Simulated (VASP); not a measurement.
Runs of VASP 6.6.1 on Nb. The structure is that of space group I4/mmm (No. 139), or close to it. The cells are those of the table. 

```tsv
cell	further INCAR settings	gap on the mesh (eV)	pressure (GPa)
a = 3.178, b = 3.178, c = 2.741 Å, angles 64.5, 64.5, 51.1°, 1 atom	ALGO = Fast; EDIFF = 1e-07; NBANDS = 12	none	-9.4
a = 2.914, b = 2.914, c = 3.249 Å, angles 56.1, 56.1, 67.8°, 1 atom	ALGO = Fast; EDIFF = 1e-06; NBANDS = 12	none	-11.8
a = 2.955, b = 2.955, c = 3.075 Å, angles 58.6, 58.6, 62.7°, 1 atom	ALGO = Fast; EDIFF = 1e-07; NBANDS = 12	none	-8.3
a = 3.109, b = 3.109, c = 2.815 Å, angles 63.1, 63.1, 53.8°, 1 atom	ALGO = Fast; EDIFF = 1e-07; NBANDS = 12	none	(b)
a = 3.046, b = 3.046, c = 2.898 Å, angles 61.6, 61.6, 56.8°, 1 atom	ALGO = Fast; EDIFF = 1e-06; NBANDS = 12	none	-8.4
a = 3.263, b = 3.263, c = 2.665 Å, angles 65.9, 65.9, 48.2°, 1 atom	ALGO = Fast; EDIFF = 1e-07; NBANDS = 12	none	(a)
a = 2.930, b = 2.930, c = 3.158 Å, angles 57.4, 57.4, 65.2°, 1 atom	ALGO = Fast; EDIFF = 1e-06; NBANDS = 12	none	(c)
a = 2.912, b = 2.912, c = 3.453 Å, angles 53.6, 53.6, 72.7°, 1 atom	ALGO = Fast; EDIFF = 1e-06; NBANDS = 12	none	-12.0
```

Alike in all rows: task single point; level PBEsol; potentials or basis VASP PAW PBE potentials, release 64 (Nb_sv); no spin polarisation; k mesh 22 × 22 × 22; cutoff (eV) 520; smearing gaussian 0.15 eV.

Estimate the missing entries.

(a) -7.6; (b) -9.6; (c) -10.2.

Caveats: the PAW data sets were made with another functional, which shifts forces and pressure a little; the cell stands under tension (at least some runs); the stress differs along the axes, from -19 to -8 GPa (at least some runs); the stress differs along the axes, from -19 to -3 GPa (at least some runs); the stress differs along the axes, from -13 to -4 GPa (at least some runs); the stress differs along the axes, from -13 to 1 GPa (at least some runs); the stress differs along the axes, from -19 to -2 GPa (at least some runs).

A k mesh can miss the band edges, and the runs leave out spin-orbit coupling on Nb.

A gap of «none» marks levels without a gap at the run's occupations.

Timing: 8 timed runs behind this (PBEsol single point) needed 2.1 to 3.5 min of wall time each (median 2.7 min), on one MPI rank of Intel Xeon Platinum 8488C (Sapphire Rapids). Launch command: `mpirun -np 1 vasp_std > vasp.out`. The hosts were shared with other jobs, which can slow a run.
